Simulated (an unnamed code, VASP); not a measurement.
Be12BrF23 in VASP and in the unnamed code

```xyz
36
Lattice="8.5297 0.0000 0.0000 0.0000 8.5297 0.0000 0.0000 0.0000 8.5297" Properties=species:S:1:pos:R:3 pbc="T T T"
Be    2.1324    4.2649    0.0000
Be    6.3973    0.0000    4.2649
Be    0.0000    2.1324    4.2649
Be    4.2649    6.3973    0.0000
Be    2.1324    0.0000    4.2649
Be    6.3973    4.2649    0.0000
Be    4.2649    2.1324    0.0000
Be    0.0000    6.3973    4.2649
Be    4.2649    0.0000    2.1324
Be    0.0000    4.2649    6.3973
Be    0.0000    4.2649    2.1324
Be    4.2649    0.0000    6.3973
Br    1.2402    1.2402    4.5458
F     5.5051    5.5051    0.2809
F     1.2402    7.2895    3.9840
F     5.5051    3.0246    8.2489
F     3.0246    3.0246    0.2809
F     7.2895    7.2895    4.5458
F     7.2895    1.2402    3.9840
F     3.0246    5.5051    8.2489
F     4.5458    1.2402    1.2402
F     0.2809    5.5051    5.5051
F     3.9840    1.2402    7.2895
F     8.2489    5.5051    3.0246
F     0.2809    3.0246    3.0246
F     4.5458    7.2895    7.2895
F     3.9840    7.2895    1.2402
F     8.2489    3.0246    5.5051
F     1.2402    3.9840    7.2895
F     5.5051    8.2489    3.0246
F     1.2402    4.5458    1.2402
F     5.5051    0.2809    5.5051
F     7.2895    3.9840    1.2402
F     3.0246    8.2489    5.5051
F     3.0246    0.2809    3.0246
F     7.2895    4.5458    7.2895
```

Alike in both runs: task electric field gradients; functional PBE; k mesh 2 × 2 × 2; no spin polarisation.

```csv
,VASP,unnamed code
version,VASP 6.6.1,unnamed code
potentials or method,"VASP PAW PBE potentials, release 64 (Be, Br, F)","plane-wave PAW, scalar-relativistic"
plane-wave cutoff (eV),520,420
occupations,tetrahedron,tetrahedron-uncorrected
valence electrons in the cell,192,192
```

```csv
,VASP,unnamed code,unnamed code less VASP
gap on the k mesh at the Fermi level (eV),6.44,6.44,+0.003
pressure (GPa),7.0,7.0,-0.01
"traceless stress, the component that is largest in VASP (GPa)",-7.44,-7.36,+0.081
rms of the force components (eV/Å),2.509,2.483,-0.0263
size of Vzz on the site where it differs most (V/Å²),165.6,94.1,-71.56
```

Atom by atom the forces differ by 0.027 eV/Å (rms over components). The unnamed code's warnings: band table not solved further, xc potential rough in thin density.

How long it took:

|  | VASP | unnamed code |
| --- | --- | --- |
| wall time | not given | 30 s |
| run on | 1 core | 1 thread |
| processor | Intel Xeon 8259CL | not recorded |
| launch command | `mpirun -np 1 vasp_std > vasp.out` | `dft run input.yaml --threads 1 --pin off --max-ram 3072MiB --backend cpu --events-out ev --progress --plain --runs-dir out` |

Each time is that of a single run on a shared host, so it is rough. A run may also have computed things that aren't shown. The unnamed code was a development build. These times show the scale of the cost.
